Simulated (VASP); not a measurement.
# Si32HC32 (a cell with a defect) in VASP: single point with PBEsol

Aim: the single point of Si32HC32 (a cell with a defect) with PBEsol.

All numbers are computed with VASP 6.6.1; they aren't measurements. Logs are shortened: lines on timing, memory, paths and dates and some standing lists are left out, and cuts for length are marked.

## Step 1: The cell of the first run

The cell holds a defect, 65 atoms: a = 8.714 Å, b = 8.714 Å, c = 8.714 Å, α = 90.00°, β = 90.00°, γ = 90.00°.

## Step 2: Single point, PBEsol

INCAR reads:

```
SYSTEM = Si32HC32
PREC = Accurate
ENCUT = 520
EDIFF = 1E-6
ISMEAR = -1
SIGMA = 0.05
LREAL = Auto
LASPH = .TRUE.
NELM = 120
ALGO = Normal
ISIF = 2
LWAVE = .FALSE.
LCHARG = .TRUE.
GGA = PS
LELF = .TRUE.
LVHAR = .TRUE.
ISYM = 0
NBANDS = 166
GGA_COMPAT = .FALSE.
```

KPOINTS reads:

```
Automatic mesh
0
Gamma
  1 1 1
  0.25 0.25 0.25
```

POSCAR reads:

```
Si32HC32
1.0
    8.7137060000      0.0000000000      0.0000000000
    0.0000000000      8.7137060000      0.0000000000
    0.0000000000      0.0000000000      8.7137060000
Si C H
32 32 1
Direct
    0.9987860000      0.0007840000      0.9979410000
    0.9997770000      0.9998760000      0.4976220000
    0.0011140000      0.5002380000      0.9983720000
    0.0016710000      0.5005250000      0.4963760000
    0.4995970000      0.0001630000      0.9977960000
    0.4994080000      0.9991400000      0.4975350000
    0.4916110000      0.5028890000      0.0113650000
    0.5001730000      0.4996280000      0.4974590000
    0.2478530000      0.2482740000      0.9981260000
    0.2484940000      0.2488640000      0.4976460000
    0.2479440000      0.7502670000      0.9987910000
    0.2491180000      0.7491970000      0.4982750000
    0.7504170000      0.2503200000      0.9995740000
    0.7489700000      0.2482810000      0.4970120000
    0.7484880000      0.7492550000      0.9976510000
    0.7496490000      0.7502810000      0.4970930000
    0.2484650000      0.9998680000      0.2489210000
    0.2483800000      0.9991420000      0.7485540000
    0.2472190000      0.5005260000      0.2508220000
    0.2483080000      0.4996250000      0.7493160000
    0.7487890000      0.0007850000      0.2479390000
    0.7486470000      0.0001670000      0.7487440000
    0.7492250000      0.5002340000      0.2502640000
    0.7621890000      0.5029220000      0.7407450000
    0.9993220000      0.2489590000      0.2484760000
    0.0016510000      0.2481450000      0.7487150000
    0.9996120000      0.7497720000      0.2487540000
    0.0007080000      0.7501440000      0.7482920000
    0.4995720000      0.2481380000      0.2508060000
    0.4961370000      0.2435850000      0.7452910000
    0.4991450000      0.7501430000      0.2498520000
    0.5004280000      0.7495980000      0.7495700000
    0.1239460000      0.1246630000      0.1237540000
    0.1250190000      0.1241410000      0.6234500000
    0.1246260000      0.6251880000      0.1242030000
    0.1250570000      0.6248000000      0.6239620000
    0.6238980000      0.1271450000      0.1223890000
    0.6247810000      0.1239710000      0.6228640000
    0.6247950000      0.6249300000      0.1250030000
    0.6264130000      0.6240610000      0.6237920000
    0.3718800000      0.3725330000      0.1272930000
    0.3744100000      0.3747930000      0.6235620000
    0.3747120000      0.8751990000      0.1237920000
    0.3750210000      0.8739260000      0.6241750000
    0.8740060000      0.3762590000      0.1231540000
    0.8781190000      0.3725450000      0.6210420000
    0.8739280000      0.8748500000      0.1230800000
    0.8746450000      0.8752010000      0.6238630000
    0.3742950000      0.1241320000      0.3741710000
    0.3737020000      0.1239640000      0.8739350000
    0.3748120000      0.6248040000      0.3742120000
    0.3746610000      0.6240410000      0.8755670000
    0.8745990000      0.1246650000      0.3731070000
    0.8732360000      0.1271480000      0.8730520000
    0.8750550000      0.6251970000      0.3737730000
    0.8758320000      0.6249350000      0.8739450000
    0.1241690000      0.3743840000      0.3733250000
    0.1247490000      0.3746220000      0.8740460000
    0.1246620000      0.8746790000      0.3738180000
    0.1238170000      0.8753580000      0.8739550000
    0.6248940000      0.3746230000      0.3739030000
    0.6195580000      0.3771850000      0.8687310000
    0.6248060000      0.8753640000      0.3729710000
    0.6247370000      0.8751110000      0.8738860000
    0.5679790000      0.4874080000      0.8169830000
```

Potentials or basis: VASP PAW PBE potentials, release 64 (Si, C, H).

The run is started by

```sh
$ cat potpaw_PBE.64/Si/POTCAR potpaw_PBE.64/C/POTCAR potpaw_PBE.64/H/POTCAR > POTCAR
$ mpirun -np 1 vasp_std > vasp.out
```

OUTCAR:

```text
SYSTEM = Si32HC32
   PREC = Accurate
   ENCUT = 520
   EDIFF = 1E-6
   ISMEAR = -1
   LREAL = Auto
   LASPH = .TRUE.
   NELM = 120
   ISIF = 2
   GGA = PS
   ISYM = 0

 ion  position               nearest neighbor table
   1  0.999  0.001  0.998-  60 1.88  33 1.89  47 1.89  54 1.90   9 3.06  26 3.06  13 3.07  25 3.07
                            18 3.07  22 3.08  11 3.08  21 3.08  28 3.08  17 3.08  27 3.09  15 3.09
   2  1.000  1.000  0.498-  59 1.88  53 1.88  34 1.89  48 1.89  17 3.06  10 3.07  25 3.07  27 3.07
                            14 3.08  26 3.08  18 3.08  16 3.08  12 3.08  28 3.08  21 3.08  22 3.09
   3  0.001  0.500  0.998-  58 1.88  35 1.88  56 1.88  45 1.89  20 3.06  11 3.06  24 3.06  19 3.07
                             9 3.07  27 3.08  28 3.08  13 3.08  25 3.09  15 3.09  26 3.09  23 3.10
   4  0.002  0.501  0.496-  57 1.87  55 1.88  36 1.89  46 1.89  24 2.98  19 3.03  12 3.06  27 3.06
                            10 3.07  23 3.07  25 3.08  20 3.08  28 3.09  16 3.09  26 3.11  14 3.11
   5  0.500  0.000  0.998-  50 1.88  64 1.88  43 1.89  37 1.89  30 3.06  22 3.07  32 3.07  21 3.08
                            15 3.08   9 3.08  18 3.08  13 3.09  29 3.09  11 3.09  31 3.09  17 3.09
   6  0.499  0.999  0.498-  49 1.88  63 1.88  38 1.89  44 1.89  30 3.03  29 3.05  31 3.06  14 3.07
                            21 3.07  16 3.08  17 3.08  12 3.08  22 3.08  10 3.08  32 3.09  18 3.09
   7  0.492  0.503  0.011-  65 1.82  41 1.84  39 1.86  52 1.88  62 2.00  19 2.98  31 2.99  11 3.03
                            29 3.05  23 3.06   9 3.07  15 3.10  20 3.12  32 3.14
   8  0.500  0.500  0.497-  61 1.88  51 1.88  42 1.90  40 1.90  23 3.06  31 3.07  29 3.07  19 3.08
                            16 3.08  14 3.08  12 3.08  32 3.09  10 3.10  20 3.10  30 3.11  24 3.12
   9  0.248  0.248  0.998-  33 1.88  58 1.88  50 1.88  41 1.90  26 3.05   1 3.06  18 3.07   3 3.07
                             7 3.07  25 3.07  17 3.08   5 3.08  20 3.08  30 3.09  29 3.11  19 3.11
  10  0.248  0.249  0.498-  34 1.88  49 1.88  57 1.88  42 1.90  30 3.05   2 3.07  17 3.07  26 3.07
                            29 3.07  25 3.07   4 3.07  19 3.07  18 3.08   6 3.08  20 3.10   8 3.10
  11  0.248  0.750  0.999-  35 1.88  60 1.88  52 1.89  43 1.90   7 3.03   3 3.06  28 3.07  27 3.07
                            18 3.08   1 3.08  17 3.08  20 3.08   5 3.09  32 3.09  19 3.09  31 3.09
[... 69 lines left out ...]
  60  0.124  0.875  0.874-  18 1.88  28 1.88  11 1.88   1 1.88
  61  0.625  0.375  0.374-   8 1.88  14 1.88  23 1.88  29 1.89
  62  0.620  0.377  0.869-  65 1.15  30 1.92  13 1.96   7 2.00  24 2.00
  63  0.625  0.875  0.373-   6 1.88  31 1.88  16 1.88  21 1.88
  64  0.625  0.875  0.874-  15 1.88   5 1.88  22 1.88  32 1.88
  65  0.568  0.487  0.817-  62 1.15  24 1.82   7 1.82

IMPORTANT INFORMATION: All symmetrisations will be switched off!
NOSYMM: (Re-)initialisation of all symmetry stuff for point group C_1.

----------------------------------------------------------------------------------------

                                     Primitive cell

  volume of cell :     661.6201

  direct lattice vectors                    reciprocal lattice vectors
     8.713706000  0.000000000  0.000000000     0.114761733  0.000000000  0.000000000
     0.000000000  8.713706000  0.000000000     0.000000000  0.114761733  0.000000000
     0.000000000  0.000000000  8.713706000     0.000000000  0.000000000  0.114761733

  length of vectors
     8.713706000  8.713706000  8.713706000     0.114761733  0.114761733  0.114761733

  position of ions in fractional coordinates (direct lattice)
     0.998786000  0.000784000  0.997941000
     0.999777000  0.999876000  0.497622000
     0.001114000  0.500238000  0.998372000
     0.001671000  0.500525000  0.496376000
     0.499597000  0.000163000  0.997796000
     0.499408000  0.999140000  0.497535000
[... 57 lines left out ...]
     0.624737000  0.875111000  0.873886000
     0.567979000  0.487408000  0.816983000

  ion indices of the primitive-cell ions
   primitive index   ion index
                 1           1
                 2           2
                 3           3
                 4           4
                 5           5
                 6           6
[... 57 lines left out ...]
                64          64
                65          65

----------------------------------------------------------------------------------------

 KPOINTS: Automatic mesh

Automatic generation of k-mesh.
 Grid dimensions read from file:
 generate k-points for:    1    1    1

 Generating k-lattice:

  Cartesian coordinates                     Fractional coordinates (reciprocal lattice)
     0.114761733  0.000000000  0.000000000     1.000000000  0.000000000  0.000000000
     0.000000000  0.114761733  0.000000000     0.000000000  1.000000000  0.000000000
     0.000000000  0.000000000  0.114761733     0.000000000  0.000000000  1.000000000

  Length of vectors
     0.114761733  0.114761733  0.114761733

  Shift w.r.t. Gamma in fractional coordinates (k-lattice)
     0.250000000  0.250000000  0.250000000

 Subroutine IBZKPT returns following result:
 ===========================================

 Found      4 irreducible k-points:

 Following reciprocal coordinates:
            Coordinates               Weight
  0.250000  0.250000  0.250000      2.000000
 -0.250000  0.250000  0.250000      2.000000
 -0.250000 -0.250000  0.250000      2.000000
  0.250000 -0.250000  0.250000      2.000000
   k-points           NKPTS =      4   k-points in BZ     NKDIM =      4   number of bands    NBANDS=    166
   number of dos      NEDOS =    301   number of ions     NIONS =     65
   total plane-waves  NPLWV = 343000
   dimension x,y,z NGX =    70 NGY =   70 NGZ =   70
   dimension x,y,z NGXF=   140 NGYF=  140 NGZF=  140
   ions per type =              32  32   1
   NGX,Y,Z   is equivalent  to a cutoff of  13.36, 13.36, 13.36 a.u.
   NGXF,Y,Z  is equivalent  to a cutoff of  26.71, 26.71, 26.71 a.u.
 SYSTEM =  Si32HC32
   PREC   = accura    normal or accurate (medium, high low for compatibility)
   ISTART =      0    job   : 0-new  1-cont  2-samecut
   ICHARG =      2    charge: 1-file 2-atom 10-const
   ISPIN  =      1    spin polarized calculation?
   LNONCOLLINEAR =      F non collinear calculations
   LSORBIT =      F    spin-orbit coupling
   LASPH  =      T    aspherical Exc in radial PAW
   ENCUT  =  520.0 eV  38.22 Ry    6.18 a.u.  16.20 16.20 16.20*2*pi/ulx,y,z
   NELM   =    120;   NELMIN=  2; NELMDL= -5     # of ELM steps
   EDIFF  = 0.1E-05   stopping-criterion for ELM
   LREAL  =      T    real-space projection
   EDIFFG = 0.1E-04   stopping-criterion for IOM
   NSW    =      0    number of steps for IOM
   IBRION =     -1    ionic relax: 0-MD 1-quasi-New 2-CG
   NFREE  =      0    steps in history (QN), initial steepest desc. (CG)
   ISIF   =      2    stress and relaxation
   ISYM   =      0    0-nonsym 1-usesym 2-fastsym
   POTIM  = 0.5000    time-step for ionic-motion
   TEBEG  =    0.0;   TEEND  =   0.0 temperature during run
   PSTRESS=    0.0 pullay stress
   NELECT =     257.0000    total number of electrons
   NUPDOWN=      -1.0000    fix difference up-down
   EMIN   =  10.00;   EMAX   =-10.00  energy-range for DOS
   EFERMI =   0.00;   METHOD = LEGACY
   ISMEAR =    -1;   SIGMA  =   0.05  broadening in eV -4-tet -1-fermi 0-gaus
   EFERMI_NEDOS =   21; number of points for ismear=-14 and -15
   IALGO  =     38    algorithm
   IMIX   =      4    mixing-type and parameters
     AMIX     =   0.40;   BMIX     =  1.00
     AMIX_MAG =   1.60;   BMIX_MAG =  1.00
  volume/ion in A,a.u.               =      10.18        68.69
  Fermi-wavevector in a.u.,A,eV,Ry     =   1.194491  2.257261 19.412919  1.426809
  Thomas-Fermi vector in A             =   2.330480
   LORBIT       =      0    0 simple, 1 ext, 2 COOP (PROOUT), +10 PAW based schemes
   GGA     = PS    functional components
   LHFCALC =     F    Hartree Fock is set to
   AEXX    =    0.0000 exact exchange contribution
   IVDW    =     0    specifies the selected vdW correction
   LEPSILON=     F    determine dielectric tensor
   LRPA    =     F    only Hartree local field effects (RPA)
 non-spin polarized calculation
  energy-cutoff  :      520.00
  volume of cell :      661.62
 maximum number of plane-waves:     17779
 NGX is ok and might be reduce to    70

 number of electron     256.9999976 magnetization

 Free energy of the ion-electron system (eV)
  ---------------------------------------------------
  ext. energy  EPLUGINS =         0.00000000
  ---------------------------------------------------
  free energy    TOTEN  =      -509.84816463 eV

  energy without entropy =     -509.74192116  energy(sigma->0) =     -509.79504289

 E-fermi :  10.0763     XC(G=0): -11.5300

 val. band max:       10.0523334930   @ k =   0.2500   0.2500   0.2500
 cond. band min:      10.1109839542   @ k =   0.2500  -0.2500   0.2500
 fundamental gap:      0.0586504612
 Fermi energy:        10.0763478579

 k-point     1 :       0.2500    0.2500    0.2500
  band No.  band energies     occupation
      1      -7.2835      2.00000
      2      -6.6169      2.00000
      3      -6.2635      2.00000
      4      -6.2420      2.00000
      5      -5.7431      2.00000
      6      -5.4926      2.00000
[... 561 lines left out ...]
    139      12.3047      0.00000
    140      12.3222      0.00000
 [bands above 140 left out]

------------------------ aborting loop because EDIFF is reached ----------------------------------------

  FORCE on cell =-STRESS in cart. coord.  units (eV):
  Direction    XX          YY          ZZ          XY          YZ          ZX
  --------------------------------------------------------------------------------------
  -------------------------------------------------------------------------------------
  Total        5.1224900      2.1480610      5.1051199      0.5010525      0.4902255     -3.8459543
  in kB       12.4046066      5.2017382     12.3625431      1.2133472      1.1871286     -9.3133515
  external PRESSURE =       9.9896293 kB  Pullay stress =       0.0000000 kB

 VOLUME and BASIS-vectors are now :
 -----------------------------------------------------------------------------
  energy-cutoff  :      520.00
  volume of cell :      661.62
      direct lattice vectors                 reciprocal lattice vectors
     8.713706000  0.000000000  0.000000000     0.114761733  0.000000000  0.000000000
     0.000000000  8.713706000  0.000000000     0.000000000  0.114761733  0.000000000
     0.000000000  0.000000000  8.713706000     0.000000000  0.000000000  0.114761733

 POSITION                                       TOTAL-FORCE (eV/Angst)
 -----------------------------------------------------------------------------------
      8.70313      0.00683      8.69576        -0.052589     -0.016225      0.186090
      8.71176      8.71263      4.33613        -0.051089      0.003645      0.145414
      0.00971      4.35893      8.69952        -0.084449      0.013412      0.155360
      0.01456      4.36143      4.32527        -0.075104      0.044225      0.178241
      4.35334      0.00142      8.69450        -0.076537     -0.026805      0.159550
      4.35169      8.70621      4.33537        -0.038188     -0.000738      0.172646
[... 57 lines left out ...]
      5.44377      7.62546      7.61479        -0.037401     -0.046324     -0.039585
      4.94920      4.24713      7.11895        -0.004701     -0.132421      0.000148
 -----------------------------------------------------------------------------------
    total drift:                               -0.005486     -0.010751      0.053183

  FREE ENERGIE OF THE ION-ELECTRON SYSTEM (eV)
  ---------------------------------------------------
  free  energy   TOTEN  =      -509.8481646285 eV

  energy  without entropy=     -509.7419211579  energy(sigma->0) =     -509.79504289
```

It took 29 min on 1 thread of Oxide Virtual Turin-like, shared host; peak memory 0.79 GiB.

Results:

- Free energy: -509.8482 eV
- Pressure: 1.0 GPa
- Largest force: 0.279 eV/Å
- Band gap on the k mesh: zero (an odd number of electrons rules out a gap without spin polarisation)

Forces on the atoms (eV/Å):
```
Si  -0.053 -0.016  0.186
Si  -0.051  0.004  0.145
Si  -0.084  0.013  0.155
Si  -0.075  0.044  0.178
Si  -0.077 -0.027  0.160
Si  -0.038 -0.001  0.173
Si  -0.108  0.069  0.235
Si  -0.076 -0.002  0.153
Si   0.130  0.052  0.139
Si   0.141  0.060  0.141
Si   0.159  0.091  0.159
Si   0.126  0.066  0.126
Si   0.170  0.144  0.168
Si   0.139  0.052  0.129
Si   0.145  0.061  0.145
Si   0.159  0.092  0.155
Si   0.141  0.003 -0.052
Si   0.167 -0.004 -0.040
Si   0.179  0.042 -0.074
Si   0.148 -0.002 -0.074
Si   0.184 -0.015 -0.056
Si   0.155 -0.026 -0.077
Si   0.152  0.015 -0.081
Si   0.245  0.067 -0.107
Si  -0.059  0.061 -0.061
Si  -0.053  0.090 -0.064
Si  -0.058  0.084 -0.059
Si  -0.081  0.060 -0.064
Si  -0.067  0.089 -0.053
Si  -0.117  0.074 -0.118
Si  -0.062  0.062 -0.081
Si  -0.074  0.137 -0.072
C   -0.043 -0.032 -0.050
C   -0.037 -0.026 -0.043
C   -0.030 -0.048 -0.047
C   -0.035 -0.036 -0.040
C   -0.054 -0.029 -0.086
C   -0.026 -0.027 -0.032
C   -0.039 -0.047 -0.042
C   -0.066 -0.041 -0.012
C   -0.032 -0.060 -0.067
C   -0.041 -0.047 -0.039
C   -0.051 -0.034 -0.040
C   -0.042 -0.044 -0.039
C   -0.050 -0.051 -0.033
C   -0.069 -0.057 -0.034
C   -0.050 -0.039 -0.045
C   -0.046 -0.034 -0.043
C   -0.050 -0.034 -0.051
C   -0.038 -0.035 -0.037
C   -0.049 -0.041 -0.042
C   -0.019 -0.036 -0.081
C   -0.059 -0.042 -0.059
C   -0.085 -0.036 -0.060
C   -0.052 -0.048 -0.039
C   -0.043 -0.046 -0.043
C   -0.038 -0.058 -0.045
C   -0.034 -0.048 -0.049
C   -0.044 -0.046 -0.048
C   -0.026 -0.033 -0.070
C   -0.045 -0.047 -0.038
C   -0.007 -0.028  0.011
C   -0.063 -0.033 -0.031
C   -0.037 -0.046 -0.040
H   -0.005 -0.132  0.000
```

Caveat: the k points lie up to 0.36 Å⁻¹ apart, too coarse for converged energies and pressures of a metal; the PAW data sets were made with another functional, which shifts forces and pressure a little; an odd number of electrons without spin polarisation forces a metal; a magnetic or distorted state may lie lower.

The gap in the log of VASP goes by the Fermi energy; the results here count the filled bands.